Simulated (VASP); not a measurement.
# Cr2O3 (R-3c) in VASP: single point with PBE+U

Aim: the single point of Cr2O3 with PBE+U.

All numbers are computed with VASP 6.6.1; they aren't measurements. Logs are shortened: lines on timing, memory, paths and dates and some standing lists are left out, and cuts for length are marked.

## (1) The cell of the first run

Symmetry: R-3c, No. 167, trigonal system. The conventional cell has a = 4.913 Å, b = 4.913 Å, c = 13.469 Å, α = 90.00°, β = 90.00°, γ = 120.00°. Cr (site symmetry 3) has 6 O at 1.96 to 1.98 Å within 2.6 Å. Within 2.6 Å of O (site symmetry 2) lie 4 Cr at 1.96 to 1.98 Å and 2 O at 2.57 Å.

## (2) Single point, PBE+U

INCAR

```
PREC = Accurate ; ENCUT = 520
EDIFF = 1E-7 ; ISMEAR = 0
SIGMA = 0.02 ; LREAL = False
LASPH = True ; NELM = 150
ALGO = Normal ; ISIF = 2
LWAVE = False ; LCHARG = False
LMAXMIX = 4 ; LDAU = True
LDAUTYPE = 2 ; LDAUL = 2 -1
LDAUU = 3.7 0 ; LDAUJ = 0 0
LDAUPRINT = 1 ; GGA = PE
NBANDS = 53
```

KPOINTS

```
Automatic mesh
0
Gamma
  4 4 4
```

POSCAR

```
Cr2O3
1.0
    2.4564000900      1.4182032500      4.4896300000
   -2.4564000900      1.4182032500      4.4896300000
    0.0000000000     -2.8364065000      4.4896300000
Cr O
4 6
Direct
    0.8475000000      0.8475000000      0.8475000000
    0.6525000000      0.6525000000      0.6525000000
    0.1525000000      0.1525000000      0.1525000000
    0.3475000000      0.3475000000      0.3475000000
    0.0519000000      0.4481000000      0.7500000000
    0.7500000000      0.0519000000      0.4481000000
    0.4481000000      0.7500000000      0.0519000000
    0.9481000000      0.5519000000      0.2500000000
    0.2500000000      0.9481000000      0.5519000000
    0.5519000000      0.2500000000      0.9481000000
```

Potentials or basis: VASP PAW PBE potentials, release 64 (Cr_pv, O).

Launch:

```
$ cat potpaw_PBE.64/Cr_pv/POTCAR potpaw_PBE.64/O/POTCAR > POTCAR
$ mpirun -np 1 vasp_std > vasp.out
```

OUTCAR:

```text
PREC = Accurate
   ENCUT = 520
   EDIFF = 1E-7
   ISMEAR = 0
   LREAL = False
   LASPH = True
   NELM = 150
   ISIF = 2
   GGA = PE

 ion  position               nearest neighbor table
   1  0.847  0.847  0.847-   9 1.96   8 1.96  10 1.96   7 1.98   6 1.98   5 1.98   2 2.63   3 2.86
                             3 2.86   3 2.86
   2  0.653  0.653  0.653-  10 1.96   8 1.96   9 1.96   7 1.98   6 1.98   5 1.98   1 2.63   4 2.86
                             4 2.86   4 2.86
   3  0.153  0.153  0.153-   6 1.96   5 1.96   7 1.96   9 1.98  10 1.98   8 1.98   4 2.63   1 2.86
                             1 2.86   1 2.86
   4  0.347  0.347  0.347-   7 1.96   5 1.96   6 1.96   9 1.98  10 1.98   8 1.98   3 2.63   2 2.86
                             2 2.86   2 2.86
   5  0.052  0.448  0.750-   3 1.96   4 1.96   1 1.98   2 1.98
   6  0.750  0.052  0.448-   3 1.96   4 1.96   1 1.98   2 1.98
   7  0.448  0.750  0.052-   4 1.96   3 1.96   1 1.98   2 1.98
   8  0.948  0.552  0.250-   1 1.96   2 1.96   3 1.98   4 1.98
   9  0.250  0.948  0.552-   1 1.96   2 1.96   3 1.98   4 1.98
  10  0.552  0.250  0.948-   2 1.96   1 1.96   3 1.98   4 1.98

  LATTYP: Found a trigonal (rhomboedric) cell.
 ALAT       =     5.3105535867
 COS(alpha) =     0.5720937657

  Lattice vectors:

 A1 = (   2.4564000900,   1.4182032500,   4.4896300000)
 A2 = (  -2.4564000900,   1.4182032500,   4.4896300000)
 A3 = (   0.0000000000,  -2.8364065000,   4.4896300000)

Analysis of symmetry for initial positions (statically):
=====================================================================
 Subroutine PRICEL returns:
 Original cell was already a primitive cell.

 Routine SETGRP: Setting up the symmetry group for a
 trigonal (rhombohedral) supercell.

 Subroutine GETGRP returns: Found 12 space group operations
 (whereof  6 operations were pure point group operations)
 out of a pool of 12 trial point group operations.

The static configuration has the point symmetry S_6 .
 The point group associated with its full space group is D_3d.

Analysis of symmetry for dynamics (positions and initial velocities):
=====================================================================
 Subroutine PRICEL returns:
 Original cell was already a primitive cell.

 Routine SETGRP: Setting up the symmetry group for a
 trigonal (rhombohedral) supercell.

 Subroutine GETGRP returns: Found 12 space group operations
 (whereof  6 operations were pure point group operations)
 out of a pool of 12 trial point group operations.

The dynamic configuration has the point symmetry S_6 .
 The point group associated with its full space group is D_3d.

 Subroutine INISYM returns: Found 12 space group operations
 (whereof  6 operations are pure point group operations),
 and found     1 'primitive' translations

----------------------------------------------------------------------------------------

                                     Primitive cell

  volume of cell :      93.8425

  direct lattice vectors                    reciprocal lattice vectors
     2.456400090  1.418203250  4.489630000     0.203549903  0.117519592  0.074245168
    -2.456400090  1.418203250  4.489630000    -0.203549903  0.117519592  0.074245168
     0.000000000 -2.836406500  4.489630000     0.000000000 -0.235039183  0.074245168

  length of vectors
     5.310553587  5.310553587  5.310553584     0.246486840  0.246486840  0.246486841

  position of ions in fractional coordinates (direct lattice)
     0.847500000  0.847500000  0.847500000
     0.652500000  0.652500000  0.652500000
     0.152500000  0.152500000  0.152500000
[... 65 lines left out ...]
   dimension x,y,z NGX =    40 NGY =   40 NGZ =   40
   dimension x,y,z NGXF=    80 NGYF=   80 NGZF=   80
   ions per type =               4   6
   NGX,Y,Z   is equivalent  to a cutoff of  12.52, 12.52, 12.52 a.u.
   NGXF,Y,Z  is equivalent  to a cutoff of  25.04, 25.04, 25.04 a.u.
 SYSTEM =  unknown system
   PREC   = accura    normal or accurate (medium, high low for compatibility)
   ISTART =      0    job   : 0-new  1-cont  2-samecut
   ICHARG =      2    charge: 1-file 2-atom 10-const
   ISPIN  =      1    spin polarized calculation?
   LNONCOLLINEAR =      F non collinear calculations
   LSORBIT =      F    spin-orbit coupling
   LASPH  =      T    aspherical Exc in radial PAW
   ENCUT  =  520.0 eV  38.22 Ry    6.18 a.u.   9.87  9.87  9.87*2*pi/ulx,y,z
   NELM   =    150;   NELMIN=  2; NELMDL= -5     # of ELM steps
   EDIFF  = 0.1E-06   stopping-criterion for ELM
   LREAL  =      F    real-space projection
   EDIFFG = 0.1E-05   stopping-criterion for IOM
   NSW    =      0    number of steps for IOM
   IBRION =     -1    ionic relax: 0-MD 1-quasi-New 2-CG
   NFREE  =      0    steps in history (QN), initial steepest desc. (CG)
   ISIF   =      2    stress and relaxation
   ISYM   =      2    0-nonsym 1-usesym 2-fastsym
   POTIM  = 0.5000    time-step for ionic-motion
   TEBEG  =    0.0;   TEEND  =   0.0 temperature during run
   PSTRESS=    0.0 pullay stress
   NELECT =      84.0000    total number of electrons
   NUPDOWN=      -1.0000    fix difference up-down
   EMIN   =  10.00;   EMAX   =-10.00  energy-range for DOS
   EFERMI =   0.00;   METHOD = LEGACY
   ISMEAR =     0;   SIGMA  =   0.02  broadening in eV -4-tet -1-fermi 0-gaus
   EFERMI_NEDOS =   21; number of points for ismear=-14 and -15
   IALGO  =     38    algorithm
   IMIX   =      4    mixing-type and parameters
     AMIX     =   0.40;   BMIX     =  1.00
     AMIX_MAG =   1.60;   BMIX_MAG =  1.00
  volume/ion in A,a.u.               =       9.38        63.33
  Fermi-wavevector in a.u.,A,eV,Ry     =   1.577738  2.981492 33.868387  2.489256
  Thomas-Fermi vector in A             =   2.678374
   LORBIT       =      0    0 simple, 1 ext, 2 COOP (PROOUT), +10 PAW based schemes
 LDA+U is selected, type is set to LDAUTYPE =  2
   angular momentum for each species LDAUL =     2   -1
   U (eV)           for each species LDAUU =   3.7  0.0
   J (eV)           for each species LDAUJ =   0.0  0.0
   GGA     = PE    functional components
   LHFCALC =     F    Hartree Fock is set to
   AEXX    =    0.0000 exact exchange contribution
   IVDW    =     0    specifies the selected vdW correction
   LEPSILON=     F    determine dielectric tensor
   LRPA    =     F    only Hartree local field effects (RPA)
 non-spin polarized calculation
 Gauss-broadening in eV      SIGMA  =   0.02
  energy-cutoff  :      520.00
  volume of cell :       93.84
 maximum number of plane-waves:      2542
   NGX = 19   NGY = 19   NGZ = 19

atom =   1  type =  1  l = 2

 onsite density matrix

spin component  1
[... 116 lines left out ...]
  o =  0.1492  v =  0.0000 -0.0000  1.0000  0.0000  0.0000  0.0000  0.0000  0.0000  0.0000  0.0000      0.0000  0.0000  0.0000  0.0000  0.0000  0.0000  0.0000  0.0000  0.0000  0.0000
  o =  0.1492  v =  0.0000  0.0000  0.0000  0.0000  0.0000  0.0000 -0.0000  1.0000  0.0000  0.0000      0.0000  0.0000  0.0000  0.0000  0.0000  0.0000  0.0000  0.0000  0.0000  0.0000
  o =  0.2581  v =  0.7419 -0.6372 -0.0000  0.0000  0.2086  0.0000  0.0000  0.0000  0.0000  0.0000      0.0000  0.0000  0.0000  0.0000  0.0000  0.0000  0.0000  0.0000  0.0000  0.0000
  o =  0.2581  v =  0.0000  0.0000  0.0000  0.0000  0.0000  0.7419 -0.6372 -0.0000  0.0000  0.2086      0.0000  0.0000  0.0000  0.0000  0.0000  0.0000  0.0000  0.0000  0.0000  0.0000
  o =  0.2581  v =  0.2086 -0.0000  0.0000 -0.6372 -0.7419  0.0000  0.0000  0.0000  0.0000  0.0000      0.0000  0.0000  0.0000  0.0000  0.0000  0.0000  0.0000  0.0000  0.0000  0.0000
  o =  0.2581  v =  0.0000  0.0000  0.0000  0.0000  0.0000  0.2086 -0.0000  0.0000 -0.6372 -0.7419      0.0000  0.0000  0.0000  0.0000  0.0000  0.0000  0.0000  0.0000  0.0000  0.0000
  o =  0.7072  v =  0.0000  0.0000  0.0000  0.0000  0.0000 -0.6134 -0.7707  0.0000  0.0000 -0.1724      0.0000  0.0000  0.0000  0.0000  0.0000  0.0000  0.0000  0.0000  0.0000  0.0000
  o =  0.7072  v = -0.6134 -0.7707  0.0000  0.0000 -0.1724  0.0000  0.0000  0.0000  0.0000  0.0000      0.0000  0.0000  0.0000  0.0000  0.0000  0.0000  0.0000  0.0000  0.0000  0.0000
  o =  0.7072  v =  0.0000  0.0000  0.0000  0.0000  0.0000  0.1724  0.0000  0.0000  0.7707 -0.6134      0.0000  0.0000  0.0000  0.0000  0.0000  0.0000  0.0000  0.0000  0.0000  0.0000
  o =  0.7072  v =  0.1724  0.0000  0.0000  0.7707 -0.6134  0.0000  0.0000  0.0000  0.0000  0.0000      0.0000  0.0000  0.0000  0.0000  0.0000  0.0000  0.0000  0.0000  0.0000  0.0000

 number of electron      83.9999995 magnetization

 Free energy of the ion-electron system (eV)
  ---------------------------------------------------
  ext. energy  EPLUGINS =         0.00000000
  ---------------------------------------------------
  free energy    TOTEN  =       -67.39347874 eV

  energy without entropy =      -67.39270337  energy(sigma->0) =      -67.39309106

 E-fermi :   7.6422     XC(G=0): -12.3070

 val. band max:        7.6273074401   @ k =   0.5000   0.2500   0.2500
 cond. band min:       7.6737185274   @ k =   0.0000   0.0000   0.0000
 fundamental gap:      0.0464110873
 Fermi energy:         7.6422139545

 k-point     1 :       0.0000    0.0000    0.0000
  band No.  band energies     occupation
      1     -36.5021      2.00000
      2     -36.4426      2.00000
      3     -36.2597      2.00000
      4     -36.2481      2.00000
      5     -35.9015      2.00000
      6     -35.9015      2.00000
[... 717 lines left out ...]
     52      10.6662      0.00000
     53      11.3700      0.00000

------------------------ aborting loop because EDIFF is reached ----------------------------------------

  FORCE on cell =-STRESS in cart. coord.  units (eV):
  Direction    XX          YY          ZZ          XY          YZ          ZX
  --------------------------------------------------------------------------------------
  -------------------------------------------------------------------------------------
  Total        2.2769400      2.2769400     11.8734029      0.0000000      0.0000000      0.0000000
  in kB       38.8743180     38.8743178    202.7152419      0.0000000      0.0000000      0.0000000
  external PRESSURE =      93.4879592 kB  Pullay stress =       0.0000000 kB

 VOLUME and BASIS-vectors are now :
 -----------------------------------------------------------------------------
  energy-cutoff  :      520.00
  volume of cell :       93.84
      direct lattice vectors                 reciprocal lattice vectors
     2.456400090  1.418203250  4.489630000     0.203549903  0.117519592  0.074245168
    -2.456400090  1.418203250  4.489630000    -0.203549903  0.117519592  0.074245168
     0.000000000 -2.836406500  4.489630000     0.000000000 -0.235039183  0.074245168

 POSITION                                       TOTAL-FORCE (eV/Angst)
 -----------------------------------------------------------------------------------
      0.00000      0.00000     11.41488        -0.000000     -0.000000      0.982819
      0.00000      0.00000      8.78845        -0.000000     -0.000000     -0.982819
      0.00000      0.00000      2.05401        -0.000000     -0.000000     -0.982819
      0.00000      0.00000      4.68044        -0.000000     -0.000000      0.982819
     -0.97323     -1.41820      5.61204         1.251242     -0.000000     -0.000000
      1.71481     -0.13374      5.61204        -0.625621      1.083607     -0.000000
     -0.74159      1.55194      5.61204        -0.625621     -1.083607     -0.000000
      0.97323      1.41820      7.85685        -1.251242     -0.000000     -0.000000
     -1.71481      0.13374      7.85685         0.625621     -1.083607     -0.000000
      0.74159     -1.55194      7.85685         0.625621      1.083607     -0.000000
 -----------------------------------------------------------------------------------
    total drift:                               -0.000000      0.000000      0.000000

  FREE ENERGIE OF THE ION-ELECTRON SYSTEM (eV)
  ---------------------------------------------------
  free  energy   TOTEN  =       -67.3934787442 eV

  energy  without entropy=      -67.3927033722  energy(sigma->0) =      -67.39309106
```

It took 2.5 min on 1 thread of Oxide Virtual Turin-like, shared host; peak memory 0.22 GiB.

What came out:

```yaml
Free_energy: -67.3935 eV
Pressure: 9.3 GPa
Largest_force: 1.251 eV/Å
Band_gap_on_the_k_mesh: zero (band 42 reaches 7.86 eV, above the bottom of band 43 at 7.61 eV)
```

Forces in eV/Å, atoms in the order of the input:
```
Cr   0.000  0.000  0.983
Cr   0.000  0.000 -0.983
Cr   0.000  0.000 -0.983
Cr   0.000  0.000  0.983
O    1.251  0.000  0.000
O   -0.626  1.084  0.000
O   -0.626 -1.084  0.000
O   -1.251  0.000  0.000
O    0.626 -1.084  0.000
O    0.626  1.084  0.000
```

Stress tensor (GPa, compression positive):
```
 3.89  0.00  0.00
 0.00  3.89  0.00
 0.00  0.00 20.27
```

Eigenvalues of the final occupation matrices:
| site | spin | trace | eigenvalues |
| --- | --- | --- | --- |
| site 1 d | 1 | 2.08 | 0.15 0.26 0.26 0.71 0.71 |
| site 1 d | 2 | 2.08 | 0.15 0.26 0.26 0.71 0.71 |
| site 2 d | 1 | 2.08 | 0.15 0.26 0.26 0.71 0.71 |
| site 2 d | 2 | 2.08 | 0.15 0.26 0.26 0.71 0.71 |
| site 3 d | 1 | 2.08 | 0.15 0.26 0.26 0.71 0.71 |
| site 3 d | 2 | 2.08 | 0.15 0.26 0.26 0.71 0.71 |
| site 4 d | 1 | 2.08 | 0.15 0.26 0.26 0.71 0.71 |
| site 4 d | 2 | 2.08 | 0.15 0.26 0.26 0.71 0.71 |

Caveat: the k points lie up to 0.39 Å⁻¹ apart; the run has no spin polarisation; U without spin polarisation on a metal has little footing; forces of over 1 eV/Å act on the atoms, so gaps and moduli don't describe the material at rest. Spin polarisation is off, so any magnetic state and its effect on volume and gap are missing.
